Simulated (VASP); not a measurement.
BaLiF3:

```
Ba Li F
1.0
     4.03471    0.00000    0.00000
     0.00000    4.03471    0.00000
     0.00000    0.00000    4.03471
Ba Li F
1 1 3
Direct
  0.00000 0.00000 0.00000
  0.50000 0.50000 0.50000
  0.00000 0.50000 0.50000
  0.50000 0.50000 0.00000
  0.50000 0.00000 0.50000
```

```yaml
Program: VASP 6.6.1
Task: relaxation of cell and atoms
Functional: LDA
Potentials_or_basis: VASP PAW LDA potentials, release 64 (Ba_sv, Li_sv, F)
Cutoff: 750 eV
k_mesh: 6 × 6 × 6
Occupations: gaussian, width 0.02 eV
Spin: no spin polarisation
```

At the start: pressure -7.3 GPa; volume 13.14 Å³/atom.

Problem. Where does the relaxation end?

Solution. Over 3 steps the energy falls by 30.4 meV/atom and the volume is 11.92 Å³/atom (-9.2 %); space group Pm-3m (No. 221, to 0.1 Å) before and after.

The path:
```csv
step,energy change (eV),largest force (eV/Å),pressure (GPa),volume (Å³)
1,0.0000,0.0000,-7.31,65.68
2,-0.1506,0.0000,-0.85,60.15
3,-0.1521,0.0000,0.01,59.61
```

Final structure:
```cif
data_structure
_symmetry_space_group_name_H-M 'P 1'
_symmetry_Int_Tables_number 1
_cell_length_a 3.9065
_cell_length_b 3.9065
_cell_length_c 3.9065
_cell_angle_alpha 90.000
_cell_angle_beta 90.000
_cell_angle_gamma 90.000
_cell_volume 59.61
loop_
_atom_site_label
_atom_site_type_symbol
_atom_site_fract_x
_atom_site_fract_y
_atom_site_fract_z
_atom_site_occupancy
Ba1 Ba 0.00000 0.00000 0.00000 1
Li1 Li 0.50000 0.50000 0.50000 1
F1 F 0.00000 0.50000 0.50000 1
F2 F 0.50000 0.50000 0.00000 1
F3 F 0.50000 0.00000 0.50000 1
```

The LDA cell relaxation behind this (5 atoms in its input) took 2.5 min of wall time on one MPI rank of Intel Xeon (Emerald Rapids). Launch command: `mpirun -np 1 vasp_std > vasp.out`. The host was shared with other jobs.
